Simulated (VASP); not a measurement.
KMgF3, 5 atoms in the cell. Symmetry: Pm-3m, No. 221, cubic system. Conventional cell: a = 3.986 Å, b = 3.986 Å, c = 3.986 Å, α = 90.00°, β = 90.00°, γ = 90.00°. K (site symmetry m-3m) has 12 F at 2.82 Å and 8 Mg at 3.45 Å within 3.7 Å. Mg (site symmetry m-3m) has 6 F at 1.99 Å within 2.6 Å. F (site symmetry 4/mmm) has 2 Mg at 1.99 Å within 2.6 Å. 

```yaml
Program: VASP 6.6.1
Task: relaxation of cell and atoms
Functional: PBE
Potentials_or_basis: VASP PAW PBE potentials, release 64 (K_sv, Mg, F)
Cutoff: 600 eV
k_mesh: 6 × 6 × 6
Occupations: fermi-dirac, width 0.02 eV
Spin: no spin polarisation
Dipole_correction: no
Further_INCAR_settings: ALGO = Normal; EDIFF = 1e-07; IBRION = 2; EDIFFG = -0.005; NSW = 80; ISIF = 3
```

Potentials or basis: VASP PAW PBE potentials, release 64 (K_sv, Mg, F).

Command:

```sh
$ cat potpaw_PBE.64/K_sv/POTCAR potpaw_PBE.64/Mg/POTCAR potpaw_PBE.64/F/POTCAR > POTCAR
$ mpirun -np 1 vasp_std > vasp.out
```

Hardware: 1 thread of Intel(R) Xeon(R) Platinum 8259CL CPU @ 2.50GHz (Skylake/Cascade Lake), with other jobs on the host.

Problem. How long does it take, and how much memory?

Solution. Run time: 55 s on 1 thread of Intel(R) Xeon(R) Platinum 8259CL CPU @ 2.50GHz (Skylake/Cascade Lake), on a shared host, peak memory 0.19 GiB. Counts: scf iterations 34, k points 20, ion steps 3.
